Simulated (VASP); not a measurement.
Input of a VASP 6.6.1 run:

Contents of INCAR:

```
PREC = Accurate
ENCUT = 520
EDIFF = 1E-7
ISMEAR = -1
SIGMA = 0.05
LREAL = Auto
LASPH = T
NELM = 120
ALGO = Normal
ISIF = 2
LWAVE = F
LCHARG = F
GGA = PS
IBRION = 2
NSW = 100
EDIFFG = -0.03
NELECT = 256.0
ISYM = -1
GGA_COMPAT = F
NELMIN = 4
```

Contents of KPOINTS:

```
explicit points
1
Reciprocal
  0.25000000   0.25000000   0.25000000 1
```

The input POSCAR:

```
Mg32HO32
1.0
    8.4288080000      0.0000000000      0.0000000000
    0.0000000000      8.4288080000      0.0000000000
    0.0000000000      0.0000000000      8.4288080000
O Mg H
32 32 1
Direct
    0.2487860000      0.9997850000      0.9954210000
    0.2489080000      0.0022390000      0.4986660000
    0.2509720000      0.5031170000      0.0006640000
    0.2515660000      0.4997270000      0.4994200000
    0.7496750000      0.9980200000      0.9989830000
    0.7541420000      0.0007600000      0.5000060000
    0.7530210000      0.5005200000      0.9985490000
    0.7467970000      0.5009880000      0.5026140000
    0.0028590000      0.2464780000      0.9956590000
    0.9986730000      0.2545900000      0.5020030000
    0.9985450000      0.7501030000      0.9999030000
    0.9978760000      0.7500220000      0.5021800000
    0.5019030000      0.2539370000      0.0034290000
    0.5003420000      0.2481910000      0.4984190000
    0.4989600000      0.7495380000      0.9989160000
    0.5030040000      0.7518370000      0.4966480000
    0.0008890000      0.9981080000      0.2495170000
    0.9979000000      0.0010420000      0.7498170000
    0.9998770000      0.5008710000      0.2485070000
    0.9996290000      0.5000220000      0.7529360000
    0.4988270000      0.9999550000      0.2473590000
    0.4994130000      0.9982470000      0.7512630000
    0.5008350000      0.4973510000      0.2497080000
    0.4953420000      0.4997970000      0.7510330000
    0.2527850000      0.2473110000      0.2495730000
    0.2499030000      0.2502210000      0.7546120000
    0.2494430000      0.7518770000      0.2520680000
    0.2472720000      0.7513130000      0.7543990000
    0.7474220000      0.2497370000      0.2517700000
    0.7509780000      0.2546020000      0.7540830000
    0.7518090000      0.7518300000      0.2478650000
    0.7494020000      0.7460430000      0.7482030000
    0.9991200000      0.9994060000      0.9990650000
    0.9985140000      0.9998200000      0.5011280000
    0.9981640000      0.4984820000      0.0006610000
    0.9978710000      0.5019890000      0.4991520000
    0.5006200000      0.0005700000      0.9947020000
    0.5004760000      0.9995940000      0.5004010000
    0.5018840000      0.5034920000      0.9999540000
    0.2517660000      0.2519940000      0.9960560000
    0.2524000000      0.2483920000      0.4944860000
    0.2509330000      0.7482090000      0.9998810000
    0.2483110000      0.7529550000      0.4996250000
    0.7497320000      0.2540270000      0.0004020000
    0.7488290000      0.2509210000      0.4984790000
    0.7490130000      0.7476780000      0.0012190000
    0.7481860000      0.7510510000      0.4992500000
    0.2508830000      0.9978130000      0.2531880000
    0.2507580000      0.9990080000      0.7492760000
    0.2485140000      0.4994540000      0.2449390000
    0.2510140000      0.4994500000      0.7538450000
    0.7532540000      0.9989160000      0.2483430000
    0.7535490000      0.0020530000      0.7529320000
    0.7500380000      0.5013890000      0.2490770000
    0.7510300000      0.4983330000      0.7515050000
    0.0010280000      0.2520570000      0.2519640000
    0.9971030000      0.2535180000      0.7535340000
    0.9955310000      0.7467990000      0.2508760000
    0.9975320000      0.7518940000      0.7526570000
    0.5025440000      0.2558080000      0.2496350000
    0.4987490000      0.2462960000      0.7473160000
    0.5026920000      0.7477620000      0.2505380000
    0.4972170000      0.7506980000      0.7506370000
    0.3747480000      0.3763870000      0.3788560000
    0.5008140000      0.5015160000      0.5022080000
```

Potentials or basis: VASP PAW PBE potentials, release 64 (O, Mg, H).

Launch:

```console
$ cat potpaw_PBE.64/O/POTCAR potpaw_PBE.64/Mg/POTCAR potpaw_PBE.64/H/POTCAR > POTCAR
$ mpirun -np 1 vasp_std > vasp.out
```

Problem. Predict the energy gained by relaxing.

Solution. 219.4 meV/atom.

The path:
```
step  energy change (eV)  largest force (eV/Å)  pressure (GPa)
   1              0.0000               10.6327            1.62
   3             -6.1115                4.1444            1.58
   5             -7.9167                3.0003            0.81
   7             -9.5334                2.5882            0.28
   9            -10.5628                2.4228           -0.21
  11            -12.2657                1.4656           -1.44
  13            -12.8216                1.9284           -1.52
  15            -13.5540                1.8618           -1.57
  17            -13.8651                1.4389           -1.25
  19            -14.0353                0.9561           -1.44
  21            -14.1241                1.3036           -1.32
  23            -14.1662                0.6327           -1.45
  25            -14.2041                0.4052           -1.42
  27            -14.2206                0.4914           -1.48
  29            -14.2296                0.2302           -1.42
  31            -14.2367                0.2157           -1.42
  33            -14.2405                0.2664           -1.38
  35            -14.2441                0.1550           -1.40
  37            -14.2477                0.2598           -1.38
  39            -14.2506                0.2222           -1.41
  41            -14.2560                0.1412           -1.40
  43            -14.2589                0.2808           -1.43
  45            -14.2606                0.0830           -1.42
  47            -14.2620                0.0522           -1.42
  49            -14.2622                0.0495           -1.42
  51            -14.2625                0.0655           -1.42
  52            -14.2626                0.0178           -1.42
```

Caveat: the cell carries a net charge on a neutralising background, which shifts energy and pressure; the cell is charged against a uniform background, so pressure and absolute levels hang on convention; the PAW data sets were made with another functional, which shifts forces and pressure a little.

Time and hardware: the PBEsol relaxation behind this (65 atoms in its input) took 86 min (wall time) on one MPI rank of Intel Xeon 6975P-C (Granite Rapids). The host was shared with other jobs, which can slow a run.
